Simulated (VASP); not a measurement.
Here is a VASP 6.6.1 calculation.

Contents of INCAR:

```
PREC = Accurate ; ENCUT = 520
EDIFF = 1E-6 ; ISMEAR = 0
SIGMA = 0.15 ; LREAL = False
LASPH = True ; NELM = 100
ALGO = Fast ; ISIF = 2
LWAVE = False ; LCHARG = False
GGA = PS ; NBANDS = 54
```

The input KPOINTS:

```
Automatic mesh
0
Gamma
  12 12 12
```

The input POSCAR:

```
Cu
1.0
   -2.8855866400     -2.8855866400      2.7521629000
    2.8855866400      2.8855866400      2.7521629000
   -2.8855866400      2.8855866400     -2.7521629000
Cu
8
Direct
    0.5151335519      0.0151335519      0.5000000000
    0.0000000000      0.0000000000      0.5000000000
    0.5000000000      0.0000000000      0.0000000000
    0.0000000000      0.0000000000      0.0000000000
    0.5000000000      0.5000000000      0.5000000000
    0.0000000000      0.5000000000      0.5000000000
    0.5000000000      0.5000000000      0.0000000000
    0.0000000000      0.5000000000      0.0000000000
```

Potentials or basis: VASP PAW PBE potentials, release 64 (Cu).

The run is started by

```console
$ cat potpaw_PBE.64/Cu/POTCAR > POTCAR
$ mpirun -np 1 vasp_std > vasp.out
```

Estimate the band gap on the k mesh.

zero (bands 44 and 45 overlap by 2.18 eV).

What does it give for the pressure?

-0.4 GPa.

What does it give for the largest force?

0.625 eV/Å.

Forces on the atoms (eV/Å):
```
Cu   0.000  0.000 -0.625
Cu  -0.159 -0.159  0.137
Cu   0.159 -0.159  0.137
Cu   0.000  0.000  0.001
Cu   0.159  0.159  0.137
Cu   0.000  0.000  0.074
Cu   0.000  0.000  0.001
Cu  -0.159  0.159  0.137
```

Caveat: the cell differs from its parent crystal (atom 1 (Cu) moved +0.083 Å along Cartesian [0 0 1]); the PAW data sets were made with another functional, which shifts forces and pressure a little.

Timing: the PBEsol single point behind this (8 atoms in its input) took 22 min on one MPI rank of AMD EPYC (Zen 3). The host was shared with other jobs.
